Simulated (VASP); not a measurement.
# BaTiO3 (R3m) in VASP: a series of runs

The runs below take BaTiO3 through relaxation of cell and atoms, single point, with r2SCAN.

All numbers are computed with VASP 6.6.1; they aren't measurements. Logs are shortened: lines on timing, memory, paths and dates and some standing lists are left out, and cuts for length are marked.

**1. The cell of the first run**

The structure is trigonal, space group R3m (No. 160). Conventional cell: a = 5.697 Å, b = 5.697 Å, c = 7.007 Å, α = 90.00°, β = 90.00°, γ = 120.00°. Within 3.7 Å of Ba (site symmetry 3m) lie 12 O at 2.79 to 2.92 Å and 8 Ti at 3.41 to 3.60 Å. Within 2.5 Å of Ti (site symmetry 3m) lie 6 O at 1.89 to 2.16 Å. O (site symmetry m) has 2 Ti at 1.89 to 2.16 Å within 2.5 Å.

**2. Relaxation of cell and atoms, r2SCAN**

File POSCAR:

```
BaTiO3
1.0
    2.8482561200      1.6444414400      2.3355603300
   -2.8482561200      1.6444414400      2.3355603300
    0.0000000000     -3.2888828800      2.3355603300
Ba Ti O
1 1 3
Direct
    0.0001460400      0.0001460400      0.0001460400
    0.5133377100      0.5133377100      0.5133377100
    0.4889503100      0.9797166300      0.4889503100
    0.4889503100      0.4889503100      0.9797166300
    0.9797166300      0.4889503100      0.4889503100
```

File INCAR.step1:

```
PREC = Accurate ; ENCUT = 660
ISMEAR = 0 ; SIGMA = 0.02
LREAL = F ; LASPH = T
NELM = 120 ; GGA = PE
ALGO = Normal ; EDIFF = 1E-5
LWAVE = T ; LCHARG = F
GGA_COMPAT = F ; IBRION = 2
ISIF = 3 ; EDIFFG = -0.005
NELMIN = 4 ; NSW = 100
```

File INCAR.step2:

```
PREC = Accurate ; ENCUT = 660
EDIFF = 1E-7 ; ISMEAR = 0
SIGMA = 0.02 ; LREAL = F
LASPH = T ; NELM = 120
ALGO = Normal ; ISIF = 3
LWAVE = F ; LCHARG = F
METAGGA = R2SCAN ; LMIXTAU = T
IBRION = 2 ; NSW = 100
EDIFFG = -0.002 ; ISTART = 1
GGA_COMPAT = F ; NELMIN = 4
```

File KPOINTS:

```
Automatic mesh
0
Gamma
  9 9 9
```

Potentials or basis: VASP PAW PBE potentials, release 64 (Ba_sv, Ti_sv, O).

Command:

```
cat potpaw_PBE.64/Ba_sv/POTCAR potpaw_PBE.64/Ti_sv/POTCAR potpaw_PBE.64/O/POTCAR > POTCAR
cp INCAR.step1 INCAR
mpirun -np 1 vasp_std > vasp.out
cp INCAR.step2 INCAR
mpirun -np 1 vasp_std > vasp.out
```

OUTCAR:

```text
PREC = Accurate
   ENCUT = 660
   EDIFF = 1E-7
   ISMEAR = 0
   LREAL = F
   LASPH = T
   NELM = 120
   ISIF = 3
   METAGGA = R2SCAN
   IBRION = 2
   NSW = 100
   EDIFFG = -0.002
   ISTART = 1
   NELMIN = 4

 ion  position               nearest neighbor table
   1  0.000  0.000  0.000-   3 2.79   5 2.79   4 2.79   4 2.85   4 2.85   3 2.85   5 2.85   3 2.85
                             5 2.85   5 2.92   3 2.92   4 2.92   2 3.41   2 3.46   2 3.46   2 3.46
   2  0.513  0.513  0.513-   3 1.89   5 1.89   4 1.89   3 2.16   5 2.16   4 2.16   1 3.41   1 3.46
                             1 3.46   1 3.46   1 3.52   1 3.52   1 3.52   1 3.60
   3  0.489  0.980  0.489-   2 1.89   2 2.16   1 2.79   1 2.85   1 2.85   1 2.92
   4  0.489  0.489  0.980-   2 1.89   2 2.16   1 2.79   1 2.85   1 2.85   1 2.92
   5  0.980  0.489  0.489-   2 1.89   2 2.16   1 2.79   1 2.85   1 2.85   1 2.92

  LATTYP: Found a trigonal (rhomboedric) cell.
 ALAT       =     4.0338062241
 COS(alpha) =     0.0028556981

  Lattice vectors:

 A1 = (   2.8482561200,   1.6444414400,   2.3355603300)
 A2 = (  -2.8482561200,   1.6444414400,   2.3355603300)
 A3 = (   0.0000000000,  -3.2888828800,   2.3355603300)

Analysis of symmetry for initial positions (statically):
=====================================================================
 Subroutine PRICEL returns:
 Original cell was already a primitive cell.

 Routine SETGRP: Setting up the symmetry group for a
 trigonal (rhombohedral) supercell.

 Subroutine GETGRP returns: Found  6 space group operations
 (whereof  6 operations were pure point group operations)
 out of a pool of 12 trial point group operations.

The static configuration has the point symmetry C_3v.

Analysis of symmetry for dynamics (positions and initial velocities):
=====================================================================
 Subroutine PRICEL returns:
 Original cell was already a primitive cell.

 Routine SETGRP: Setting up the symmetry group for a
 trigonal (rhombohedral) supercell.

 Subroutine GETGRP returns: Found  6 space group operations
 (whereof  6 operations were pure point group operations)
 out of a pool of 12 trial point group operations.

The dynamic configuration has the point symmetry C_3v.

 Subroutine INISYM returns: Found  6 space group operations
 (whereof  6 operations are pure point group operations),
 and found     1 'primitive' translations

----------------------------------------------------------------------------------------

                                     Primitive cell

  volume of cell :      65.6357

  direct lattice vectors                    reciprocal lattice vectors
     2.848256120  1.644441440  2.335560330     0.175546011  0.101351537  0.142720926
    -2.848256120  1.644441440  2.335560330    -0.175546011  0.101351537  0.142720926
     0.000000000 -3.288882880  2.335560330     0.000000000 -0.202703073  0.142720926

  length of vectors
     4.033806221  4.033806221  4.033806224     0.247906835  0.247906835  0.247906834

  position of ions in fractional coordinates (direct lattice)
     0.000146040  0.000146040  0.000146040
     0.513337710  0.513337710  0.513337710
     0.488950310  0.979716630  0.488950310
     0.488950310  0.488950310  0.979716630
     0.979716630  0.488950310  0.488950310

  ion indices of the primitive-cell ions
   primitive index   ion index
                 1           1
                 2           2
                 3           3
                 4           4
                 5           5

----------------------------------------------------------------------------------------

 KPOINTS: Automatic mesh

Automatic generation of k-mesh.
 Grid dimensions read from file:
 generate k-points for:    9    9    9

 Generating k-lattice:

  Cartesian coordinates                     Fractional coordinates (reciprocal lattice)
     0.019505112  0.011261282  0.015857881     0.111111111  0.000000000  0.000000000
    -0.019505112  0.011261282  0.015857881     0.000000000  0.111111111  0.000000000
     0.000000000 -0.022522564  0.015857881     0.000000000  0.000000000  0.111111111

  Length of vectors
     0.027545204  0.027545204  0.027545204

  Shift w.r.t. Gamma in fractional coordinates (k-lattice)
     0.000000000  0.000000000  0.000000000

 Subroutine IBZKPT returns following result:
 ===========================================

 Found     85 irreducible k-points:

 Following reciprocal coordinates:
            Coordinates               Weight
  0.000000  0.000000  0.000000      1.000000
  0.111111 -0.000000  0.000000      6.000000
  0.222222 -0.000000  0.000000      6.000000
  0.333333 -0.000000 -0.000000      6.000000
  0.444444 -0.000000  0.000000      6.000000
  0.111111  0.111111  0.000000      6.000000
[... 16 lines left out ...]
 -0.333333  0.333333  0.000000      6.000000
  0.444444  0.444444  0.000000      6.000000
 [... further k-points ...]
   k-points           NKPTS =     85   k-points in BZ     NKDIM =     85   number of bands    NBANDS=     24
   number of dos      NEDOS =    301   number of ions     NIONS =      5
   total plane-waves  NPLWV =  46656
   dimension x,y,z NGX =    36 NGY =   36 NGZ =   36
   dimension x,y,z NGXF=    72 NGYF=   72 NGZF=   72
   ions per type =               1   1   3
   NGX,Y,Z   is equivalent  to a cutoff of  14.84, 14.84, 14.84 a.u.
   NGXF,Y,Z  is equivalent  to a cutoff of  29.67, 29.67, 29.67 a.u.
 SYSTEM =  unknown system
   PREC   = accura    normal or accurate (medium, high low for compatibility)
   ISTART =      1    job   : 0-new  1-cont  2-samecut
   ICHARG =      0    charge: 1-file 2-atom 10-const
   ISPIN  =      1    spin polarized calculation?
   LNONCOLLINEAR =      F non collinear calculations
   LSORBIT =      F    spin-orbit coupling
   LASPH  =      T    aspherical Exc in radial PAW
   ENCUT  =  660.0 eV  48.51 Ry    6.96 a.u.   8.45  8.45  8.45*2*pi/ulx,y,z
   NELM   =    120;   NELMIN=  4; NELMDL=  0     # of ELM steps
   EDIFF  = 0.1E-06   stopping-criterion for ELM
   LREAL  =      F    real-space projection
   EDIFFG = -.2E-02   stopping-criterion for IOM
   NSW    =    100    number of steps for IOM
   IBRION =      2    ionic relax: 0-MD 1-quasi-New 2-CG
   NFREE  =      1    steps in history (QN), initial steepest desc. (CG)
   ISIF   =      3    stress and relaxation
   ISYM   =      2    0-nonsym 1-usesym 2-fastsym
   POTIM  = 0.5000    time-step for ionic-motion
   TEBEG  =    0.0;   TEEND  =   0.0 temperature during run
   PSTRESS=    0.0 pullay stress
   NELECT =      40.0000    total number of electrons
   NUPDOWN=      -1.0000    fix difference up-down
   EMIN   =  10.00;   EMAX   =-10.00  energy-range for DOS
   EFERMI =   0.00;   METHOD = LEGACY
   ISMEAR =     0;   SIGMA  =   0.02  broadening in eV -4-tet -1-fermi 0-gaus
   EFERMI_NEDOS =   21; number of points for ismear=-14 and -15
   IALGO  =     38    algorithm
   IMIX   =      4    mixing-type and parameters
     AMIX     =   0.40;   BMIX     =  1.00
     AMIX_MAG =   1.60;   BMIX_MAG =  1.00
  volume/ion in A,a.u.               =      13.13        88.59
  Fermi-wavevector in a.u.,A,eV,Ry     =   1.387975  2.622892 26.211269  1.926474
  Thomas-Fermi vector in A             =   2.512145
   LORBIT       =      0    0 simple, 1 ext, 2 COOP (PROOUT), +10 PAW based schemes
   METAGGA = R2SCAN    functional components
   LHFCALC =     F    Hartree Fock is set to
   AEXX    =    0.0000 exact exchange contribution
   IVDW    =     0    specifies the selected vdW correction
   LEPSILON=     F    determine dielectric tensor
   LRPA    =     F    only Hartree local field effects (RPA)
 conjugate gradient relaxation of ions
 non-spin polarized calculation
 Gauss-broadening in eV      SIGMA  =   0.02
  energy-cutoff  :      660.00
  volume of cell :       65.64
 maximum number of plane-waves:      2546
 NGX is ok and might be reduce to    36

--------------------------------------- Ionic step        1  -------------------------------------------

 number of electron      40.0000001 magnetization

 Free energy of the ion-electron system (eV)
  ---------------------------------------------------
  ext. energy  EPLUGINS =         0.00000000
  ---------------------------------------------------
  free energy    TOTEN  =       -74.28906568 eV

  energy without entropy =      -74.28906568  energy(sigma->0) =      -74.28906568

------------------------ aborting loop because EDIFF is reached ----------------------------------------

  FORCE on cell =-STRESS in cart. coord.  units (eV):
  Direction    XX          YY          ZZ          XY          YZ          ZX
  --------------------------------------------------------------------------------------
  -------------------------------------------------------------------------------------
  Total       -0.0584903     -0.0584903     -0.0338629      0.0000000      0.0000000     -0.0000000
  in kB       -1.4277582     -1.4277582     -0.8265993      0.0000000      0.0000000     -0.0000000
  external PRESSURE =      -1.2273719 kB  Pullay stress =       0.0000000 kB
[... 297 lines left out ...]
  energy  without entropy=      -74.2891587165  energy(sigma->0) =      -74.28915872

--------------------------------------- Ionic step        9  -------------------------------------------

 number of electron      40.0000001 magnetization

 Free energy of the ion-electron system (eV)
  ---------------------------------------------------
  ext. energy  EPLUGINS =         0.00000000
  ---------------------------------------------------
  free energy    TOTEN  =       -74.28915971 eV

  energy without entropy =      -74.28915971  energy(sigma->0) =      -74.28915971

 E-fermi :   3.4965     XC(G=0): -11.7634

 val. band max:        3.2500951583   @ k =   0.4444   0.4444   0.4444
 cond. band min:       6.0468634248   @ k =   0.0000   0.0000   0.0000
 fundamental gap:      2.7967682664
 Fermi energy:         3.4964604075

 k-point     1 :       0.0000    0.0000    0.0000
  band No.  band energies     occupation
      1     -55.2998      2.00000
      2     -30.4926      2.00000
      3     -30.4915      2.00000
      4     -30.4915      2.00000
      5     -22.2277      2.00000
      6     -14.4566      2.00000
[... 637 lines left out ...]
     23       7.7409      0.00000
     24       8.5557      0.00000

 [... further k-points ...]
[... 5 lines left out ...]
  --------------------------------------------------------------------------------------
  -------------------------------------------------------------------------------------
  Total       -0.0033793     -0.0033793      0.0082465      0.0000000     -0.0000000      0.0000000
  in kB       -0.0824726     -0.0824726      0.2012565      0.0000000     -0.0000000      0.0000000
  external PRESSURE =       0.0121038 kB  Pullay stress =       0.0000000 kB
[... 20 lines left out ...]
  FREE ENERGIE OF THE ION-ELECTRON SYSTEM (eV)
  ---------------------------------------------------
  free  energy   TOTEN  =       -74.2891597091 eV

  energy  without entropy=      -74.2891597091  energy(sigma->0) =      -74.28915971

 reached required accuracy - stopping structural energy minimisation
```

It took 29 min on 1 thread of Intel Xeon 6975P-C (Granite Rapids), shared host; peak memory 0.37 GiB.

What came out:

- Free energy: -74.2892 eV
- Relaxed volume: 13.13 Å³/atom
- Relaxed cell: a = 4.034 Å, b = 4.034 Å, c = 4.034 Å, α = 89.82°, β = 89.82°, γ = 89.82°
- Space group after relaxing (to 0.1 Å): R3m (No. 160)
- Energy gained by relaxing: 0.0 meV/atom
- Ionic steps: 9
- Pressure after relaxing: 0.0 GPa
- Band gap on the k mesh: 2.80 eV (least direct gap 3.21 eV)

Final structure:
```
Ba Ti O
1.0
     2.84816    1.64439    2.33619
    -2.84816    1.64439    2.33619
     0.00000   -3.28878    2.33619
Ba Ti O
1 1 3
Direct
  0.00049 0.00049 0.00049
  0.51371 0.51371 0.51371
  0.48880 0.97931 0.48880
  0.48880 0.48880 0.97931
  0.97931 0.48880 0.48880
```

Levels at points of the mesh, in eV from the valence-band top:
```tsv
k point	band 16	band 17	band 18	band 19	band 20	band 21	band 22	band 23	band 24
(0.00, 0.00, 0.00)	-1.28	-1.02	-0.52	-0.41	-0.41	2.80	2.80	2.93	4.72
```

Caveat: the PAW data sets were made with another functional, which shifts forces and pressure a little; spin-orbit coupling is left out, which moves the levels of the heavy elements. A k mesh can miss the band edges.

**3. Single point, r2SCAN**

This run uses another cell than the first one, of 13.03 Å³/atom.

File POSCAR:

```
BaTiO3
1.0
    2.8401263243      1.6397476979      2.3314025156
   -2.8401263243      1.6397476979      2.3314025156
    0.0000000000     -3.2794953957      2.3314025156
Ba Ti O
1 1 3
Direct
    0.0012646395      0.0012646395      0.0012646395
    0.5146666950      0.5146666950      0.5146666950
    0.4882375836      0.9786944983      0.4882375836
    0.4882375836      0.4882375836      0.9786944983
    0.9786944983      0.4882375836      0.4882375836
```

File INCAR.step1:

```
SYSTEM = BaTiO3
  PREC = Accurate
  ENCUT = 660
  ISMEAR = 0
  SIGMA = 0.02
  LREAL = .False.
  LASPH = .True.
  NELM = 120
  NBANDS = 28
  GGA = PE
  ALGO = Normal
  EDIFF = 1E-5
  LWAVE = .True.
  LCHARG = .False.
  GGA_COMPAT = .False.
```

File INCAR.step2:

```
SYSTEM = BaTiO3
  PREC = Accurate
  ENCUT = 660
  EDIFF = 1E-6
  ISMEAR = 0
  SIGMA = 0.02
  LREAL = .False.
  LASPH = .True.
  NELM = 120
  ALGO = Normal
  ISIF = 2
  LWAVE = .False.
  LCHARG = .True.
  METAGGA = R2SCAN
  LMIXTAU = .True.
  LELF = .True.
  LVHAR = .True.
  NBANDS = 28
  ISTART = 1
  GGA_COMPAT = .False.
```

File KPOINTS:

```
regular mesh
0
Gamma
  9 9 9
  0 0 0
```

Potentials or basis: VASP PAW PBE potentials, release 64 (Ba_sv, Ti_sv, O).

Command:

```
cat potpaw_PBE.64/Ba_sv/POTCAR potpaw_PBE.64/Ti_sv/POTCAR potpaw_PBE.64/O/POTCAR > POTCAR
cp INCAR.step1 INCAR
mpirun -np 1 vasp_std > vasp.out
cp INCAR.step2 INCAR
mpirun -np 1 vasp_std > vasp.out
```

Run time: 24 min. Hardware: 1 thread of Oxide Virtual Turin-like, shared host; peak memory 0.34 GiB.

It converged, with:

```
Free energy            : -74.2843 eV
Pressure               : 1.7 GPa
Largest force          : 0.161 eV/Å
Band gap on the k mesh : 2.88 eV (least direct gap 3.31 eV)
```

Forces on the atoms (eV/Å):
```
Ba   0.000  0.000 -0.030
Ti   0.000  0.000 -0.161
O   -0.058  0.034  0.064
O    0.000 -0.067  0.064
O    0.058  0.034  0.064
```

Stress tensor (GPa, compression positive):
```
1.72 0.00 0.00
0.00 1.72 0.00
0.00 0.00 1.58
```

Levels at points of the mesh, in eV from the valence-band top:
```csv
k point,band 18,band 19,band 20,band 21,band 22,band 23
"(0.00, 0.00, 0.00)",-0.55,-0.42,-0.42,2.88,2.88,3.02
```

Caveat: the PAW data sets were made with another functional, which shifts forces and pressure a little; spin-orbit coupling is left out, which moves the levels of the heavy elements.
